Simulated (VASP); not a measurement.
Wanted: the native input for a VASP 6.6.1 run.

| Property | Result |
| --- | --- |
| Task | relaxation of the atoms |
| Functional | PBE |
| Potentials or basis | VASP PAW PBE potentials, release 64 (Hg, Te) |
| Cutoff | 520 eV |
| k mesh | 13 × 13 × 13 |
| Occupations | fermi-dirac, width 0.05 eV |
| Spin | no spin polarisation |
| Dipole correction | no |
| Further INCAR settings | ALGO = Normal; EDIFF = 1e-06; IBRION = 2; EDIFFG = -0.02; NSW = 80 |

The structure of HgTe lies in POSCAR:

```
HgTe
1.0
    0.0000000000      3.2235000000      3.2557350000
    3.2235000000      0.0000000000      3.2557350000
    3.2235000000      3.2235000000      0.0000000000
Hg Te
1 1
Direct
    0.0000000000      0.0000000000      0.0000000000
    0.2500000000      0.2500000000      0.2500000000
```

This cell differs from its parent crystal: z stretched by +1 %.

These files were run (other wordings do the same):

INCAR

```
  PREC = Accurate
  ENCUT = 520
  EDIFF = 1E-6
  ISMEAR = -1
  SIGMA = 0.05
  LREAL = F
  LASPH = T
  NELM = 100
  ALGO = Normal
  ISIF = 2
  LWAVE = F
  LCHARG = F
  GGA = PE
  IBRION = 2
  NSW = 80
  EDIFFG = -0.02
  KPAR = 4
```

KPOINTS

```
regular mesh
0
Gamma
  13 13 13
```

Potentials or basis: VASP PAW PBE potentials, release 64 (Hg, Te).

Run with:

```sh
$ cat potpaw_PBE.64/Hg/POTCAR potpaw_PBE.64/Te/POTCAR > POTCAR
$ mpirun -np 4 vasp_std > vasp.out
```

Results of the run:

The pressure after relaxing is 3.6 GPa and the band gap on the k mesh is zero (filled and empty bands touch).

Caveat: the cell differs from its parent crystal (z stretched by +1 %); semilocal functionals underestimate gaps, and a narrow one can read as zero; spin-orbit coupling is left out, which moves the levels of the heavy elements.

Wall time 38 s on 4 MPI ranks on Intel(R) Xeon(R) Platinum 8259CL CPU @ 2.50GHz (Skylake/Cascade Lake), with other jobs on the host, peak memory 0.35 GiB a rank.
